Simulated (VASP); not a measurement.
# As (Im-3m) in VASP: notebook, part 2 of 2

VASP 6.6.1. The steps go on from the part before.

### Step 3. Electric field gradients, PBE (volume scaled by 1.02)

INCAR reads:

```
SYSTEM = As
PREC = Accurate ; ENCUT = 520
EDIFF = 1E-8 ; ISMEAR = -1
SIGMA = 0.05 ; LREAL = .FALSE.
LASPH = .TRUE. ; NELM = 60
ALGO = Normal ; ISIF = 2
LWAVE = .FALSE. ; LCHARG = .FALSE.
GGA = PE ; LEFG = .TRUE.
NBANDS = 8
```

KPOINTS reads:

```
Automatic mesh
0
G
  16 16 16
  0 0 0
```

POSCAR reads:

```
As
1.0
   -1.6951355791      1.6951355791      1.6951355791
    1.6951355791     -1.6951355791      1.6951355791
    1.6951355791      1.6951355791     -1.6951355791
As
1
Direct
    0.0000000000      0.0000000000      0.0000000000
```

Potentials or basis: VASP PAW PBE potentials, release 64 (As).

On the command line:

```bash
$ cat potpaw_PBE.64/As/POTCAR > POTCAR
$ mpirun -np 1 vasp_std > vasp.out
```

OUTCAR:

```text
SYSTEM = As
   PREC = Accurate
   ENCUT = 520
   EDIFF = 1E-8
   ISMEAR = -1
   LREAL = .FALSE.
   LASPH = .TRUE.
   NELM = 60
   ISIF = 2
   GGA = PE

 ion  position               nearest neighbor table
   1  0.000  0.000  0.000-

  LATTYP: Found a body centered cubic cell.
 ALAT       =     3.3902711582

  Lattice vectors:

 A1 = (  -1.6951355791,   1.6951355791,   1.6951355791)
 A2 = (   1.6951355791,  -1.6951355791,   1.6951355791)
 A3 = (   1.6951355791,   1.6951355791,  -1.6951355791)

Analysis of symmetry for initial positions (statically):
=====================================================================
 Subroutine PRICEL returns:
 Original cell was already a primitive cell.

 Routine SETGRP: Setting up the symmetry group for a
 body centered cubic supercell.

 Subroutine GETGRP returns: Found 48 space group operations
 (whereof 48 operations were pure point group operations)
 out of a pool of 48 trial point group operations.

The static configuration has the point symmetry O_h .

Analysis of symmetry for dynamics (positions and initial velocities):
=====================================================================
 Subroutine PRICEL returns:
 Original cell was already a primitive cell.

 Routine SETGRP: Setting up the symmetry group for a
 body centered cubic supercell.

 Subroutine GETGRP returns: Found 48 space group operations
 (whereof 48 operations were pure point group operations)
 out of a pool of 48 trial point group operations.

The dynamic configuration has the point symmetry O_h .

 Subroutine INISYM returns: Found 48 space group operations
 (whereof 48 operations are pure point group operations),
 and found     1 'primitive' translations

----------------------------------------------------------------------------------------

                                     Primitive cell

  volume of cell :      19.4838

  direct lattice vectors                    reciprocal lattice vectors
    -1.695135579  1.695135579  1.695135579     0.000000000  0.294961657  0.294961657
     1.695135579 -1.695135579  1.695135579     0.294961657  0.000000000  0.294961657
     1.695135579  1.695135579 -1.695135579     0.294961657  0.294961657  0.000000000

  length of vectors
     2.936060949  2.936060949  2.936060949     0.417138776  0.417138776  0.417138776

  position of ions in fractional coordinates (direct lattice)
     0.000000000  0.000000000  0.000000000

  ion indices of the primitive-cell ions
   primitive index   ion index
                 1           1

----------------------------------------------------------------------------------------

 KPOINTS: Automatic mesh

Automatic generation of k-mesh.
 Grid dimensions read from file:
 generate k-points for:   16   16   16

 Generating k-lattice:

  Cartesian coordinates                     Fractional coordinates (reciprocal lattice)
     0.000000000  0.018435104  0.018435104     0.062500000  0.000000000  0.000000000
[... 68 lines left out ...]
   TEBEG  =    0.0;   TEEND  =   0.0 temperature during run
   PSTRESS=    0.0 pullay stress
   NELECT =       5.0000    total number of electrons
   NUPDOWN=      -1.0000    fix difference up-down
   EMIN   =  10.00;   EMAX   =-10.00  energy-range for DOS
   EFERMI =   0.00;   METHOD = LEGACY
   ISMEAR =    -1;   SIGMA  =   0.05  broadening in eV -4-tet -1-fermi 0-gaus
   EFERMI_NEDOS =   21; number of points for ismear=-14 and -15
   IALGO  =     38    algorithm
   IMIX   =      4    mixing-type and parameters
     AMIX     =   0.40;   BMIX     =  1.00
     AMIX_MAG =   1.60;   BMIX_MAG =  1.00
  volume/ion in A,a.u.               =      19.48       131.48
  Fermi-wavevector in a.u.,A,eV,Ry     =   1.040336  1.965950 14.725579  1.082300
  Thomas-Fermi vector in A             =   2.174907
   LORBIT       =      0    0 simple, 1 ext, 2 COOP (PROOUT), +10 PAW based schemes
   GGA     = PE    functional components
   LHFCALC =     F    Hartree Fock is set to
   AEXX    =    0.0000 exact exchange contribution
   IVDW    =     0    specifies the selected vdW correction
   LEPSILON=     F    determine dielectric tensor
   LRPA    =     F    only Hartree local field effects (RPA)
 non-spin polarized calculation
  energy-cutoff  :      520.00
  volume of cell :       19.48
 maximum number of plane-waves:       540
 NGX is ok and might be reduce to    24
   NGX = 11   NGY = 11   NGZ = 11

 number of electron       4.9999999 magnetization

 Free energy of the ion-electron system (eV)
  ---------------------------------------------------
  ext. energy  EPLUGINS =         0.00000000
  ---------------------------------------------------
  free energy    TOTEN  =        -4.23295521 eV

  energy without entropy =       -4.22829574  energy(sigma->0) =       -4.23062547

 E-fermi :   6.1205     XC(G=0): -10.6706

 val. band max:        6.0791457548   @ k =  -0.4375   0.5000   0.1250
 cond. band min:       6.1398536588   @ k =   0.3125   0.1250   0.0625
 fundamental gap:      0.0607079040
 Fermi energy:         6.1204510310

 k-point     1 :       0.0000    0.0000    0.0000
  band No.  band energies     occupation
      1      -8.6502      2.00000
      2      11.9198      0.00000
      3      11.9198      0.00000
      4      11.9198      0.00000
      5      19.1408      0.00000
      6      19.1408      0.00000
      7      19.1408      0.00000
      8      20.3910      0.00000
[... 243 lines left out ...]
 k-point    24 :       0.2500    0.1875    0.0000
  band No.  band energies     occupation
      1      -5.3211      2.00000
      2       3.0027      2.00000
      3       5.8416      1.99247
      4       9.5901      0.00000
      5      15.8773      0.00000
      6      17.7938      0.00000
      7      21.3114      0.00000
      8      23.4918      0.00000

 [... further k-points ...]

------------------------ aborting loop because EDIFF is reached ----------------------------------------

  FORCE on cell =-STRESS in cart. coord.  units (eV):
  Direction    XX          YY          ZZ          XY          YZ          ZX
  --------------------------------------------------------------------------------------
  -------------------------------------------------------------------------------------
  Total       -0.1772999     -0.1772999     -0.1772999      0.0000000      0.0000000      0.0000000
  in kB      -14.5796031    -14.5796031    -14.5796031      0.0000000      0.0000000      0.0000000
  external PRESSURE =     -14.5796031 kB  Pullay stress =       0.0000000 kB

 VOLUME and BASIS-vectors are now :
 -----------------------------------------------------------------------------
  energy-cutoff  :      520.00
  volume of cell :       19.48
      direct lattice vectors                 reciprocal lattice vectors
    -1.695135579  1.695135579  1.695135579     0.000000000  0.294961657  0.294961657
     1.695135579 -1.695135579  1.695135579     0.294961657  0.000000000  0.294961657
     1.695135579  1.695135579 -1.695135579     0.294961657  0.294961657  0.000000000

 POSITION                                       TOTAL-FORCE (eV/Angst)
 -----------------------------------------------------------------------------------
      0.00000      0.00000      0.00000         0.000000     -0.000000     -0.000000
 -----------------------------------------------------------------------------------
    total drift:                                0.000000     -0.000000     -0.000000

  FREE ENERGIE OF THE ION-ELECTRON SYSTEM (eV)
  ---------------------------------------------------
  free  energy   TOTEN  =        -4.2329552108 eV

  energy  without entropy=       -4.2282957370  energy(sigma->0) =       -4.23062547

 Electric field gradients (V/A^2)
---------------------------------------------------------------------
 ion       V_xx      V_yy      V_zz      V_xy      V_xz      V_yz
---------------------------------------------------------------------
   1      -0.000     0.000    -0.000    -0.000    -0.000    -0.000
---------------------------------------------------------------------

 Electric field gradients after diagonalization (V/A^2)
 (convention: |V_zz| > |V_xx| > |V_yy|)
----------------------------------------------------------------------
 ion       V_xx      V_yy      V_zz     asymmetry (V_yy - V_xx)/ V_zz
----------------------------------------------------------------------
   1       0.000     0.000    -0.000       0.000
----------------------------------------------------------------------

           NMR quadrupolar parameters

 Cq : quadrupolar parameter    Cq=e*Q*V_zz/h
 eta: asymmetry parameters     (V_yy - V_xx)/ V_zz
 Q  : nuclear electric quadrupole moment in mb (millibarn)
----------------------------------------------------------------------
 ion       Cq(MHz)       eta       Q (mb)
----------------------------------------------------------------------
   1      -0.000       0.000       1.000
----------------------------------------------------------------------
```

Run time: 29 s. Hardware: 1 thread of Intel Xeon 8259CL, shared host; peak memory 0.15 GiB.

Results:

```yaml
Free_energy: -4.2330 eV
Pressure: -1.5 GPa
```

Caveat: without QUAD_EFG the Cq values of the log hold for a quadrupole moment of 1 mb, not for the nuclei.

### Step 4. Electric field gradients, PBE (volume scaled by 1.04)

INCAR reads:

```
SYSTEM = As
PREC = Accurate
ENCUT = 520
EDIFF = 1E-8
ISMEAR = -1
SIGMA = 0.05
LREAL = .False.
LASPH = .True.
NELM = 100
ALGO = Normal
ISIF = 2
LWAVE = .False.
LCHARG = .False.
GGA = PE
LEFG = .True.
NBANDS = 8
```

KPOINTS reads:

```
regular mesh
0
Gamma
  16 16 16
  0 0 0
```

POSCAR reads:

```
As
1.0
   -1.7061432614      1.7061432614      1.7061432614
    1.7061432614     -1.7061432614      1.7061432614
    1.7061432614      1.7061432614     -1.7061432614
As
1
Direct
    0.0000000000      0.0000000000      0.0000000000
```

Potentials or basis: VASP PAW PBE potentials, release 64 (As).

On the command line:

```bash
$ cat potpaw_PBE.64/As/POTCAR > POTCAR
$ mpirun -np 1 vasp_std > vasp.out
```

OUTCAR:

```text
SYSTEM = As
   PREC = Accurate
   ENCUT = 520
   EDIFF = 1E-8
   ISMEAR = -1
   LREAL = .False.
   LASPH = .True.
   NELM = 100
   ISIF = 2
   GGA = PE

 ion  position               nearest neighbor table
   1  0.000  0.000  0.000-

  LATTYP: Found a body centered cubic cell.
 ALAT       =     3.4122865228

  Lattice vectors:

 A1 = (  -1.7061432614,   1.7061432614,   1.7061432614)
 A2 = (   1.7061432614,  -1.7061432614,   1.7061432614)
 A3 = (   1.7061432614,   1.7061432614,  -1.7061432614)

Analysis of symmetry for initial positions (statically):
=====================================================================
 Subroutine PRICEL returns:
 Original cell was already a primitive cell.

 Routine SETGRP: Setting up the symmetry group for a
 body centered cubic supercell.

 Subroutine GETGRP returns: Found 48 space group operations
 (whereof 48 operations were pure point group operations)
 out of a pool of 48 trial point group operations.

The static configuration has the point symmetry O_h .

Analysis of symmetry for dynamics (positions and initial velocities):
=====================================================================
 Subroutine PRICEL returns:
 Original cell was already a primitive cell.

 Routine SETGRP: Setting up the symmetry group for a
 body centered cubic supercell.

 Subroutine GETGRP returns: Found 48 space group operations
 (whereof 48 operations were pure point group operations)
 out of a pool of 48 trial point group operations.

The dynamic configuration has the point symmetry O_h .

 Subroutine INISYM returns: Found 48 space group operations
 (whereof 48 operations are pure point group operations),
 and found     1 'primitive' translations
[... 153 lines left out ...]
      4      11.5509      0.00000
      5      18.8383      0.00000
      6      18.8383      0.00000
      7      18.8383      0.00000
      8      19.8334      0.00000
[... 243 lines left out ...]
 k-point    24 :       0.2500    0.1875    0.0000
  band No.  band energies     occupation
      1      -5.4441      2.00000
      2       2.8179      2.00000
      3       5.6510      1.98892
      4       9.3089      0.00000
      5      15.5715      0.00000
      6      17.4706      0.00000
      7      20.9615      0.00000
      8      23.0781      0.00000

 [... further k-points ...]

------------------------ aborting loop because EDIFF is reached ----------------------------------------

  FORCE on cell =-STRESS in cart. coord.  units (eV):
  Direction    XX          YY          ZZ          XY          YZ          ZX
  --------------------------------------------------------------------------------------
  -------------------------------------------------------------------------------------
  Total       -0.3564774     -0.3564774     -0.3564774      0.0000000      0.0000000      0.0000000
  in kB      -28.7498840    -28.7498840    -28.7498840      0.0000000      0.0000000      0.0000000
  external PRESSURE =     -28.7498840 kB  Pullay stress =       0.0000000 kB

 VOLUME and BASIS-vectors are now :
 -----------------------------------------------------------------------------
  energy-cutoff  :      520.00
  volume of cell :       19.87
      direct lattice vectors                 reciprocal lattice vectors
    -1.706143261  1.706143261  1.706143261     0.000000000  0.293058626  0.293058626
     1.706143261 -1.706143261  1.706143261     0.293058626  0.000000000  0.293058626
     1.706143261  1.706143261 -1.706143261     0.293058626  0.293058626  0.000000000

 POSITION                                       TOTAL-FORCE (eV/Angst)
 -----------------------------------------------------------------------------------
      0.00000      0.00000      0.00000        -0.000000     -0.000000     -0.000000
 -----------------------------------------------------------------------------------
    total drift:                                0.000000     -0.000000     -0.000000

  FREE ENERGIE OF THE ION-ELECTRON SYSTEM (eV)
  ---------------------------------------------------
  free  energy   TOTEN  =        -4.2277696656 eV

  energy  without entropy=       -4.2234231606  energy(sigma->0) =       -4.22559641

 Electric field gradients (V/A^2)
---------------------------------------------------------------------
 ion       V_xx      V_yy      V_zz      V_xy      V_xz      V_yz
---------------------------------------------------------------------
   1      -0.000    -0.000     0.000    -0.000    -0.000    -0.000
---------------------------------------------------------------------

 Electric field gradients after diagonalization (V/A^2)
 (convention: |V_zz| > |V_xx| > |V_yy|)
----------------------------------------------------------------------
 ion       V_xx      V_yy      V_zz     asymmetry (V_yy - V_xx)/ V_zz
----------------------------------------------------------------------
   1       0.000     0.000    -0.000       0.000
----------------------------------------------------------------------

           NMR quadrupolar parameters

 Cq : quadrupolar parameter    Cq=e*Q*V_zz/h
 eta: asymmetry parameters     (V_yy - V_xx)/ V_zz
 Q  : nuclear electric quadrupole moment in mb (millibarn)
----------------------------------------------------------------------
 ion       Cq(MHz)       eta       Q (mb)
----------------------------------------------------------------------
   1      -0.000       0.000       1.000
----------------------------------------------------------------------
```

OSZICAR:

```text
N       E                     dE             d eps       ncg     rms          rms(c)
DAV:   1     0.238873389862E+01    0.23887E+01   -0.22157E+03  2320   0.477E+02
DAV:   2    -0.416800722393E+01   -0.65567E+01   -0.63474E+01  3232   0.496E+01
DAV:   3    -0.423101436093E+01   -0.63007E-01   -0.62829E-01  2656   0.518E+00
DAV:   4    -0.423105804645E+01   -0.43686E-04   -0.43686E-04  3632   0.162E-01
DAV:   5    -0.423105805393E+01   -0.74829E-08   -0.77855E-08  2704   0.134E-03    0.173E+00
DAV:   6    -0.422859135115E+01    0.24667E-02   -0.26733E-03  2736   0.268E-01    0.101E+00
DAV:   7    -0.422774326011E+01    0.84809E-03   -0.50251E-03  2672   0.369E-01    0.489E-02
DAV:   8    -0.422777002556E+01   -0.26765E-04   -0.64760E-05  2928   0.584E-02    0.563E-03
DAV:   9    -0.422777009763E+01   -0.72071E-07   -0.37607E-07  3432   0.490E-03    0.368E-03
DAV:  10    -0.422776968312E+01    0.41451E-06   -0.97209E-08  2888   0.180E-03    0.234E-04
DAV:  11    -0.422776966454E+01    0.18580E-07   -0.22897E-09  2424   0.302E-04    0.790E-05
DAV:  12    -0.422776966555E+01   -0.10100E-08   -0.64720E-11  1560   0.653E-05
   1 F= -.42277697E+01 E0= -.42255964E+01  d E =-.434650E-02
```

Wall time 29 s (1 thread of Intel Xeon 8259CL, shared host); peak memory 0.15 GiB.

What came out:

| Quantity | Value |
| --- | --- |
| Free energy | -4.2278 eV |
| Pressure | -2.9 GPa |

Levels at points of the mesh, in eV from the Fermi level:
```tsv
k point	band 1	band 2	band 3	band 4	band 5	band 6	band 7
(0.00, 0.00, 0.00)	-14.61	5.64	5.64	5.64	12.93	12.93	12.93
(0.50, 0.00, 0.00)	-10.16	-6.11	1.91	4.24	7.65	8.52	17.76
(0.50, 0.50, 0.50)	-6.79	-2.04	-2.04	-2.04	3.89	3.89	23.51
```

Caveat: without QUAD_EFG the Cq values of the log hold for a quadrupole moment of 1 mb, not for the nuclei.

### Step 5. Overview

```csv
cell,gap on the mesh (eV),pressure (GPa)
"a = 2.917 Å, angles 109.5°, 1 atom",none,0.1
"a = 2.936 Å, angles 109.5°, 1 atom",none,-1.5
"a = 2.955 Å, angles 109.5°, 1 atom",none,-2.9
```

Alike in all rows: task electric field gradients; level PBE; potentials or basis VASP PAW PBE potentials, release 64 (As); no spin polarisation; k mesh 16 × 16 × 16; cutoff (eV) 520; smearing fermi-dirac 0.05 eV.

Absolute energies hang on the potentials; compare differences alone.
